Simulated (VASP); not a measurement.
Wanted: the native input for a VASP 6.6.1 run.

```
Task                   : single point
Functional             : r2SCAN
Potentials or basis    : VASP PAW PBE potentials, release 64 (Cr_pv)
Cutoff                 : 550 eV
k mesh                 : 15 × 15 × 15
Occupations            : fermi-dirac, width 0.1 eV
Spin                   : no spin polarisation
Dipole correction      : no
Further INCAR settings : ALGO = Normal; EDIFF = 1e-06; NBANDS = 12
```

The system is Cr.

```
Cr
1.0
     2.25413    0.00000    0.00000
     0.00000    2.25413    0.00000
     0.00000    0.00000    2.25413
Cr
1
Direct
  0.00000 0.00000 0.00000
```

This isn't the form of Cr at room conditions, which is bcc.

These files were run (other wordings do the same):

POSCAR

```
Cr
1.0
    2.2541328728      0.0000000000      0.0000000000
    0.0000000000      2.2541328728      0.0000000000
    0.0000000000      0.0000000000      2.2541328728
Cr
1
Direct
    0.0000000000      0.0000000000      0.0000000000
```

INCAR.step1

```
SYSTEM = Cr
  PREC = Accurate
  ENCUT = 550
  ISMEAR = -1
  SIGMA = 0.1
  LREAL = .False.
  LASPH = .True.
  NELM = 120
  NBANDS = 12
  GGA = PE
  ALGO = Normal
  EDIFF = 1E-5
  LWAVE = .True.
  LCHARG = .False.
  GGA_COMPAT = .False.
```

INCAR.step2

```
SYSTEM = Cr
  PREC = Accurate
  ENCUT = 550
  EDIFF = 1E-6
  ISMEAR = -1
  SIGMA = 0.1
  LREAL = .False.
  LASPH = .True.
  NELM = 120
  ALGO = Normal
  ISIF = 2
  LWAVE = .False.
  LCHARG = .False.
  METAGGA = R2SCAN
  LMIXTAU = .True.
  NBANDS = 12
  ISTART = 1
  GGA_COMPAT = .False.
```

KPOINTS

```
regular mesh
0
Gamma
  15 15 15
  0 0 0
```

Potentials or basis: VASP PAW PBE potentials, release 64 (Cr_pv).

The run is started by

```console
$ cat potpaw_PBE.64/Cr_pv/POTCAR > POTCAR
$ cp INCAR.step1 INCAR
$ mpirun -np 1 vasp_std > vasp.out
$ cp INCAR.step2 INCAR
$ mpirun -np 1 vasp_std > vasp.out
```

It gave:

The pressure is 23.0 GPa and the band gap on the k mesh is zero (bands 6 and 7 overlap by 2.19 eV).

Caveat: the cell stands under pressure; the PAW data sets were made with another functional, which shifts forces and pressure a little; the run has no spin polarisation.

Wall time 46 s on 1 thread of Intel Xeon 8481C, with other jobs on the host, peak memory 0.13 GiB.
